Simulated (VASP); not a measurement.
AlN, 2 atoms in the cell. The cell holds a slab with vacuum, 2 atoms: a = 3.110 Å, b = 3.110 Å, c = 28.000 Å, α = 90.00°, β = 90.00°, γ = 120.00°. 

| Property | Result |
| --- | --- |
| Program | VASP 6.6.1 |
| Task | single point |
| Functional | r2SCAN |
| Potentials or basis | VASP PAW PBE potentials, release 64 (Al, N) |
| Cutoff | 580 eV |
| k mesh | 9 × 9 × 1 |
| Occupations | gaussian, width 0.02 eV |
| Spin | no spin polarisation |
| Dipole correction | yes |
| Further INCAR settings | ALGO = Normal; EDIFF = 1e-06; NBANDS = 11 |

Potentials or basis: VASP PAW PBE potentials, release 64 (Al, N).

Launch:

```bash
$ cat potpaw_PBE.64/Al/POTCAR potpaw_PBE.64/N/POTCAR > POTCAR
$ cp INCAR.step1 INCAR
$ mpirun -np 1 vasp_std > vasp.out
$ cp INCAR.step2 INCAR
$ mpirun -np 1 vasp_std > vasp.out
```

Hardware: 1 thread of Intel(R) Xeon(R) 6975P-C (Granite Rapids), on a shared host.

Q: How long does it take, and how much memory?

A: It took 110 s on 1 thread of Intel(R) Xeon(R) 6975P-C (Granite Rapids) (shared host), peak memory 0.41 GiB. Counts: k points 12.
